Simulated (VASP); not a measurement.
# Ti8O17 (a cell with a defect) in VASP: further runs, part 2 of 2

VASP 6.6.1. The steps go on from the part before.

**4. Single point, PBE**

INCAR reads:

```
SYSTEM = Ti8O17
PREC = Accurate ; ENCUT = 520
EDIFF = 1E-6 ; ISMEAR = -1
SIGMA = 0.01 ; LREAL = .FALSE.
LASPH = .TRUE. ; NELM = 120
ALGO = Normal ; ISIF = 2
LWAVE = .FALSE. ; LCHARG = .FALSE.
GGA = PE ; NBANDS = 117
NELECT = 200.0 ; GGA_COMPAT = .FALSE.
```

KPOINTS reads:

```
Automatic mesh
0
Gamma
  1 1 1
  0.25 0.25 0.25
```

POSCAR reads:

```
Ti8O17
1.0
    0.0000000000     -7.5970067500      0.0000000000
    7.5970067500      0.0000000000      0.0000000000
   -1.8992516900      1.8992516900      4.8515712600
Ti O
8 17
Direct
   -0.0091620719     -0.0048813070     -0.0084413889
    0.3527079205      0.1353273054      0.5309772570
    0.0334966471      0.4778440212     -0.0304676551
    0.3833237158      0.6399959901      0.5212325790
    0.5035243271      0.0260891846      0.0530028286
    0.9120632196      0.1245255490      0.5175498546
    0.5218439932      0.5167772608      0.0122692210
    0.8785706116      0.6104708103      0.4919115627
    0.4990325085      0.2483302171      0.9501907223
    0.0979590534      0.0009347879      0.3621692656
    0.2649205853      0.0647699141      0.1053712236
    0.4262892063      0.4137708549      0.6051462181
    0.4720385929      0.7463432063      0.9334025530
    0.1107406757      0.5808487219      0.4045681069
    0.2945995980      0.5632396120      0.1239357247
    0.4061957007      0.9162299981      0.6212638831
    0.9409057922      0.2257909873      0.9346042255
    0.5917687945      0.0970752759      0.4310547837
    0.7763189284      0.0219537963      0.1119288929
    0.8501546715      0.3902048367      0.5588352422
    0.9956020147      0.7098056384      0.8924073806
    0.6129688828      0.6280627222      0.4287439859
    0.7795345732      0.5441218562      0.0874399194
    0.9075693578      0.8958863354      0.5981142695
    0.1447030678      0.2868518161      0.7084696515
```

Potentials or basis: VASP PAW PBE potentials, release 64 (Ti_sv, O).

Run with:

```sh
$ cat potpaw_PBE.64/Ti_sv/POTCAR potpaw_PBE.64/O/POTCAR > POTCAR
$ mpirun -np 1 vasp_std > vasp.out
```

OUTCAR:

```text
SYSTEM = Ti8O17
   PREC = Accurate
   ENCUT = 520
   EDIFF = 1E-6
   ISMEAR = -1
   LREAL = .FALSE.
   LASPH = .TRUE.
   NELM = 120
   ISIF = 2
   GGA = PE
   NELECT = 200.0

 ion  position               nearest neighbor table
   1  0.991  0.995  0.992-  17 1.90  24 1.91  10 1.92  19 1.95  11 1.97  21 2.05
   2  0.353  0.135  0.531-  16 1.90  10 1.94  12 2.05   9 2.06  18 2.07  11 2.09  25 2.25
   3  0.033  0.478  0.970-  15 1.88  21 1.95  17 1.96  25 2.08  20 2.09  14 2.12  23 2.25   6 2.85

   4  0.383  0.640  0.521-  12 1.93  15 1.94  14 1.95  16 1.97  22 1.97  13 2.00
   5  0.504  0.026  0.053-  18 1.84  11 1.94   9 1.96  13 1.98  19 1.99  16 2.10
   6  0.912  0.125  0.518-  25 1.89  24 1.94  10 1.97  19 1.99  20 2.03  17 2.10  18 2.31   3 2.85

   7  0.522  0.517  0.012-  23 1.85  13 1.95   9 1.95  12 1.98  15 2.02  22 2.02
   8  0.879  0.610  0.492-  20 1.86  22 1.94  21 1.95  14 1.98  23 1.98  24 2.03
   9  0.499  0.248  0.950-   7 1.95   5 1.96   2 2.06
  10  0.098  0.001  0.362-   1 1.92   2 1.94   6 1.97
  11  0.265  0.065  0.105-   5 1.94   1 1.97   2 2.09
  12  0.426  0.414  0.605-   4 1.93   7 1.98   2 2.05
  13  0.472  0.746  0.933-   7 1.95   5 1.98   4 2.00
  14  0.111  0.581  0.405-   4 1.95   8 1.98   3 2.12
[... 9 lines left out ...]
  24  0.908  0.896  0.598-   1 1.91   6 1.94   8 2.03
  25  0.145  0.287  0.708-   6 1.89   3 2.08   2 2.25

  LATTYP: Found a base centered monoclinic cell.
 ALAT       =    10.7437899793
 B/A-ratio  =     1.0000000000
 C/A-ratio  =     0.5161543360
 COS(beta)  =    -0.4843512549

  Lattice vectors:

 A1 = (   0.0000000000,  -7.5970067500,   0.0000000000)
 A2 = (   7.5970067500,   0.0000000000,   0.0000000000)
 A3 = (  -1.8992516900,   1.8992516900,   4.8515712600)

Analysis of symmetry for initial positions (statically):
=====================================================================
 Subroutine PRICEL returns:
 Original cell was already a primitive cell.

 Routine SETGRP: Setting up the symmetry group for a
 base centered monoclinic supercell.

 Subroutine GETGRP returns: Found  1 space group operations
 (whereof  1 operations were pure point group operations)
 out of a pool of  4 trial point group operations.

The static configuration has the point symmetry C_1 .

Analysis of symmetry for dynamics (positions and initial velocities):
=====================================================================
 Subroutine PRICEL returns:
 Original cell was already a primitive cell.

 Routine SETGRP: Setting up the symmetry group for a
 base centered monoclinic supercell.

 Subroutine GETGRP returns: Found  1 space group operations
 (whereof  1 operations were pure point group operations)
 out of a pool of  4 trial point group operations.

The dynamic configuration has the point symmetry C_1 .

 Subroutine INISYM returns: Found  1 space group operations
 (whereof  1 operations are pure point group operations),
 and found     1 'primitive' translations

----------------------------------------------------------------------------------------

                                     Primitive cell

  volume of cell :     280.0061

  direct lattice vectors                    reciprocal lattice vectors
     0.000000000 -7.597006750  0.000000000     0.000000000 -0.131630790  0.051529698
     7.597006750  0.000000000  0.000000000     0.131630790  0.000000000  0.051529698
[... 85 lines left out ...]

 Following reciprocal coordinates:
            Coordinates               Weight
  0.250000  0.250000  0.250000      2.000000
   k-points           NKPTS =      1   k-points in BZ     NKDIM =      1   number of bands    NBANDS=    117
   number of dos      NEDOS =    301   number of ions     NIONS =     25
   total plane-waves  NPLWV = 151200
   dimension x,y,z NGX =    60 NGY =   60 NGZ =   42
   dimension x,y,z NGXF=   120 NGYF=  120 NGZF=   84
   ions per type =               8  17
   NGX,Y,Z   is equivalent  to a cutoff of  13.13, 13.13, 12.59 a.u.
   NGXF,Y,Z  is equivalent  to a cutoff of  26.26, 26.26, 25.18 a.u.
 SYSTEM =  Ti8O17
   PREC   = accura    normal or accurate (medium, high low for compatibility)
   ISTART =      0    job   : 0-new  1-cont  2-samecut
   ICHARG =      2    charge: 1-file 2-atom 10-const
   ISPIN  =      1    spin polarized calculation?
   LNONCOLLINEAR =      F non collinear calculations
   LSORBIT =      F    spin-orbit coupling
   LASPH  =      T    aspherical Exc in radial PAW
   ENCUT  =  520.0 eV  38.22 Ry    6.18 a.u.  14.13 14.13 10.31*2*pi/ulx,y,z
   NELM   =    120;   NELMIN=  2; NELMDL= -5     # of ELM steps
   EDIFF  = 0.1E-05   stopping-criterion for ELM
   LREAL  =      F    real-space projection
   EDIFFG = 0.1E-04   stopping-criterion for IOM
   NSW    =      0    number of steps for IOM
   IBRION =     -1    ionic relax: 0-MD 1-quasi-New 2-CG
   NFREE  =      0    steps in history (QN), initial steepest desc. (CG)
   ISIF   =      2    stress and relaxation
   ISYM   =      2    0-nonsym 1-usesym 2-fastsym
   POTIM  = 0.5000    time-step for ionic-motion
   TEBEG  =    0.0;   TEEND  =   0.0 temperature during run
   PSTRESS=    0.0 pullay stress
   NELECT =     200.0000    total number of electrons
   NUPDOWN=      -1.0000    fix difference up-down
   EMIN   =  10.00;   EMAX   =-10.00  energy-range for DOS
   EFERMI =   0.00;   METHOD = LEGACY
   ISMEAR =    -1;   SIGMA  =   0.01  broadening in eV -4-tet -1-fermi 0-gaus
   EFERMI_NEDOS =   21; number of points for ismear=-14 and -15
   IALGO  =     38    algorithm
   IMIX   =      4    mixing-type and parameters
     AMIX     =   0.40;   BMIX     =  1.00
     AMIX_MAG =   1.60;   BMIX_MAG =  1.00
  volume/ion in A,a.u.               =      11.20        75.58
  Fermi-wavevector in a.u.,A,eV,Ry     =   1.463398  2.765421 29.137321  2.141533
  Thomas-Fermi vector in A             =   2.579497
   LORBIT       =      0    0 simple, 1 ext, 2 COOP (PROOUT), +10 PAW based schemes
   GGA     = PE    functional components
   LHFCALC =     F    Hartree Fock is set to
   AEXX    =    0.0000 exact exchange contribution
   IVDW    =     0    specifies the selected vdW correction
   LEPSILON=     F    determine dielectric tensor
   LRPA    =     F    only Hartree local field effects (RPA)
 non-spin polarized calculation
  energy-cutoff  :      520.00
  volume of cell :      280.01
 maximum number of plane-waves:      7534
 NGX is ok and might be reduce to    56

 number of electron     199.9999995 magnetization

 Free energy of the ion-electron system (eV)
  ---------------------------------------------------
  ext. energy  EPLUGINS =         0.00000000
  ---------------------------------------------------
  free energy    TOTEN  =      -208.70072447 eV

  energy without entropy =     -208.70072447  energy(sigma->0) =     -208.70072447

 E-fermi :   4.3420     XC(G=0): -10.9190

 val. band max:        3.9153120831   @ k =   0.2500   0.2500   0.2500
 cond. band min:       6.2897001310   @ k =   0.2500   0.2500   0.2500
 fundamental gap:      2.3743880480
 Fermi energy:         4.3419551998

 k-point     1 :       0.2500    0.2500    0.2500
  band No.  band energies     occupation
      1     -53.0915      2.00000
      2     -52.9755      2.00000
      3     -52.9264      2.00000
      4     -52.8092      2.00000
      5     -52.7877      2.00000
      6     -52.7682      2.00000
[... 104 lines left out ...]
    111       7.0647      0.00000
    112       7.1293      0.00000
 [bands above 112 left out]

------------------------ aborting loop because EDIFF is reached ----------------------------------------

  FORCE on cell =-STRESS in cart. coord.  units (eV):
  Direction    XX          YY          ZZ          XY          YZ          ZX
  --------------------------------------------------------------------------------------
  -------------------------------------------------------------------------------------
  Total       21.9503080     20.5487494     25.0543186     -2.7933698     -4.0302225     -3.2349623
  in kB      125.5983000    117.5786687    143.3592560    -15.9834886    -23.0606828    -18.5102535
  external PRESSURE =     128.8454082 kB  Pullay stress =       0.0000000 kB

 VOLUME and BASIS-vectors are now :
 -----------------------------------------------------------------------------
  energy-cutoff  :      520.00
  volume of cell :      280.01
      direct lattice vectors                 reciprocal lattice vectors
     0.000000000 -7.597006750  0.000000000     0.000000000 -0.131630790  0.051529698
     7.597006750  0.000000000  0.000000000     0.131630790  0.000000000  0.051529698
    -1.899251690  1.899251690  4.851571260     0.000000000  0.000000000  0.206118790

 POSITION                                       TOTAL-FORCE (eV/Angst)
 -----------------------------------------------------------------------------------
      5.67670     -5.64418      4.81062        -0.013727     -0.000791     -0.021387
      0.01962     -1.67107      2.57607         0.041431     -0.012047      0.016472
      1.78880      1.58691      4.70376         0.000481      0.080711      0.040160
      3.87210     -1.92216      2.52880         0.013156     -0.000828      0.018660
      0.09753     -3.72461      0.25715        -0.003690     -0.015229     -0.044781
     -0.03694     -5.94599      2.51093        -0.019362      0.087740     -0.019174
[... 17 lines left out ...]
      5.67009     -5.75884      2.90179        -0.026953     -0.002647     -0.031278
      0.83365      0.24625      3.43719         0.015638     -0.081822      0.008076
 -----------------------------------------------------------------------------------
    total drift:                                0.001638     -0.000656      0.000795

  FREE ENERGIE OF THE ION-ELECTRON SYSTEM (eV)
  ---------------------------------------------------
  free  energy   TOTEN  =      -208.7007244685 eV

  energy  without entropy=     -208.7007244685  energy(sigma->0) =     -208.70072447
```

Run time: 93 s. Hardware: 1 thread of Intel Xeon 8481C, shared host; peak memory 0.36 GiB.

Results:

```
Free energy   : -208.7007 eV
Largest force : 0.094 eV/Å
```

Forces on the atoms (eV/Å):
```
Ti  -0.014 -0.001 -0.021
Ti   0.041 -0.012  0.016
Ti   0.000  0.081  0.040
Ti   0.013 -0.001  0.019
Ti  -0.004 -0.015 -0.045
Ti  -0.019  0.088 -0.019
Ti  -0.009  0.055 -0.004
Ti   0.046  0.003 -0.018
O   -0.009 -0.006  0.024
O   -0.048  0.008  0.009
O    0.012  0.003 -0.015
O   -0.017 -0.012 -0.028
O    0.024  0.002  0.017
O   -0.006  0.014 -0.003
O    0.014 -0.040 -0.013
O   -0.021 -0.006  0.004
O    0.013  0.013  0.017
O   -0.004 -0.025  0.059
O    0.001  0.020 -0.028
O   -0.034  0.019 -0.020
O    0.017 -0.004  0.023
O    0.007 -0.006  0.023
O    0.008 -0.093 -0.015
O   -0.027 -0.003 -0.031
O    0.016 -0.082  0.008
```

Levels at points of the mesh, in eV from the Fermi level:
```
           k point  band 97  band 98  band 99  band 100  band 101  band 102  band 103  band 104
(0.25, 0.25, 0.25)    -1.08    -0.93    -0.78     -0.43      1.95      2.01      2.11      2.24
```

Caveat: the k points lie up to 1.28 Å⁻¹ apart, too coarse for converged energies, forces and pressures; the cell carries a net charge on a neutralising background, which shifts energy and pressure; the cell is charged against a uniform background, so pressure and absolute levels hang on convention.
